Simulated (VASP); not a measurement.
Mg5Te2:

```
CELL_PARAMETERS angstrom
4.35214 0.00000 0.00000
-2.17607 3.76906 0.00000
0.00000 0.00000 9.62823
ATOMIC_POSITIONS crystal
Mg 0.66667 0.33333 0.50000
Mg 0.33333 0.66667 0.86921
Mg 0.33333 0.66667 0.13079
Mg 0.00000 0.00000 0.84254
Mg 0.00000 0.00000 0.15746
Te 0.66667 0.33333 0.00000
Te 0.33333 0.66667 0.50000
```

The cell was generated, and may not be a known phase.

* Program: VASP 6.6.1
* Task: relaxation of cell and atoms
* Functional: PBE
* Potentials or basis: VASP PAW PBE potentials, release 64 (Mg, Te)
* Cutoff: 600 eV
* k mesh: 4 × 4 × 2
* Occupations: gaussian, width 0.2 eV
* Spin: no spin polarisation

At the start: pressure 20.8 GPa; volume 22.56 Å³/atom.

Question: Where does the relaxation end?

Answer: Over 14 steps the energy falls by 589.8 meV/atom and the volume is 29.66 Å³/atom (+31.5 %); space group P-6m2 (No. 187, to 0.1 Å) before and after.

Step by step:
```tsv
step	energy change (eV)	largest force (eV/Å)	pressure (GPa)	volume (Å³)
1	0.0000	2.7177	20.83	157.94
2	-3.7946	0.4879	-1.20	234.49
3	-3.8211	0.6423	-0.07	223.87
4	-3.8230	0.6127	-0.29	225.71
5	-3.8660	0.5126	-0.25	224.37
6	-3.9458	0.2773	-0.04	220.34
7	-3.9172	0.0776	0.86	212.35
8	-3.9616	0.1454	0.26	217.05
9	-4.0058	0.1247	-0.10	217.43
10	-4.0821	0.0597	-0.97	218.28
11	-4.1238	0.0522	-0.40	210.68
12	-4.1266	0.0862	-0.21	208.54
13	-4.1266	0.0897	-0.19	208.35
14	-4.1288	0.0640	-0.08	207.65
```

Final structure:
```
Mg Te
1.0
     4.99522    0.00000    0.00000
    -2.49761    4.32599    0.00000
     0.00000    0.00000    9.60919
Mg Te
5 2
Cartesian
  2.4976 1.4420 4.8046
  0.0000 2.8840 7.8515
  0.0000 2.8840 1.7577
  0.0000 0.0000 7.8659
  0.0000 0.0000 1.7433
  2.4976 1.4420 0.0000
  0.0000 2.8840 4.8046
```

Caveat: the k points lie up to 0.36 Å⁻¹ apart in the final cell, too coarse for converged energies and pressures of a metal; the volume moved by over 15 % at a fixed basis, so the end points are rough; the relaxation stopped at a loose force limit of 0.08 eV/Å, so its end isn't a converged minimum.

Cost: the PBE cell relaxation behind this (7 atoms in its input) took 7.4 min of wall time on one MPI rank of Intel Xeon (Emerald Rapids). Launch command: `mpirun -np 1 vasp_std > vasp.out`. The host was shared with other jobs.
